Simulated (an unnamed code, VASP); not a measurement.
One calculation of Hf8Si8HO31, two programs

```xyz
48
Lattice="6.5725 0.0000 0.0000 0.0000 6.5725 0.0000 0.0000 0.0000 11.9264" Properties=species:S:1:pos:R:3 pbc="T T T"
Hf   -0.0006    3.1491    1.4315
Hf    3.2876    0.0221    4.4951
Hf   -0.0003    3.3147    7.4362
Hf    3.2846   -0.0252   10.4350
Hf   -0.0024   -0.0453   -0.0648
Hf    0.0006    0.0567    5.9725
Hf    3.2859    3.2873    2.9782
Hf    3.2861    3.2791    8.9395
Si    3.2848   -0.0124    1.4906
Si   -0.0003    3.3404    4.4464
Si    3.2861    0.0014    7.4679
Si   -0.0003    3.2746   10.4231
Si    0.0029   -0.0771    3.0598
Si    3.2855    3.2686   -0.0082
Si   -0.0011    0.0065    8.9273
Si    3.2860    3.3053    5.9612
H     0.0013    5.2647    2.0806
O     3.2886    2.0966    4.8771
O    -0.0008    5.3694    7.8504
O     3.2851    2.0382   10.8599
O     4.5105   -0.0620    0.4173
O     1.2089    3.3048    3.3548
O     4.5064    0.0159    6.4013
O     1.2203    3.2956    9.3552
O    -0.0009    1.0443    1.8582
O     0.0001    1.2429    7.8737
O     3.2844    4.5239    4.8897
O     3.2873    4.4795   10.8363
O     2.0588   -0.0636    0.4177
O     2.0669    0.0161    6.4008
O     5.3630    3.3087    3.3543
O     5.3520    3.2936    9.3549
O     3.2872    1.2269    2.5411
O     0.0016    4.5572    5.5270
O     3.2859    1.2155    8.5462
O    -0.0001    4.4592   11.5454
O     1.2368    0.1267    4.1113
O     4.5065    3.2787    1.0628
O     1.2220   -0.0274    9.9979
O     4.5023    3.2966    7.0398
O    -0.0022    2.1346    5.5520
O     3.2842    5.3589    2.5854
O    -0.0003    2.0352   11.4808
O     3.2850    5.3479    8.5334
O     2.0645    3.2794    1.0627
O     5.3380    0.1187    4.1092
O     2.0690    3.2944    7.0390
O     5.3477   -0.0275    9.9973
```

Alike in both runs: task single point; functional PBE; k mesh 2 × 2 × 1; occupations gaussian, width 0.05 eV; collinear spin.

|  | VASP | unnamed code |
| --- | --- | --- |
| version | VASP 6.6.1 | unnamed code |
| potentials or method | VASP PAW PBE potentials, release 64 (Hf_pv, Si, H, O) | scalar-relativistic, plane waves, PAW |
| plane-wave cutoff (eV) | 520 | 420 |
| valence electrons in the cell | 299 | 427 |

VASP gave:

| Item | Value |
| --- | --- |
| gap on the k mesh at the Fermi level (eV) | none |
| rms of the force components (eV/Å) | 0.105 |

Q: Estimate the unnamed code's values.

A: gap on the k mesh at the Fermi level (eV): none; rms of the force components (eV/Å): 0.061.

Atom by atom the forces differ by 0.091 eV/Å (rms over components). A gap of «none» marks a metal or a gap that the smearing closes. VASP's potentials hold 299 valence electrons a cell and the unnamed code's 427, so a difference there can come from the potentials and not from the codes.

The k mesh is coarse, so the values compare programs but aren't converged. Neither program's run includes spin-orbit coupling.

Time and hardware:

- unnamed code: 102 s of wall time on 4 threads of an Intel Xeon Platinum 8488C (Sapphire Rapids), started by `dft run input.yaml --threads 4 --pin off --max-ram 10240MiB --backend cpu --events-out ev --progress --plain --runs-dir out`.

Each time is that of a single run on a shared host, so it is rough. A time includes anything else that the run computed. The unnamed code was a development build.
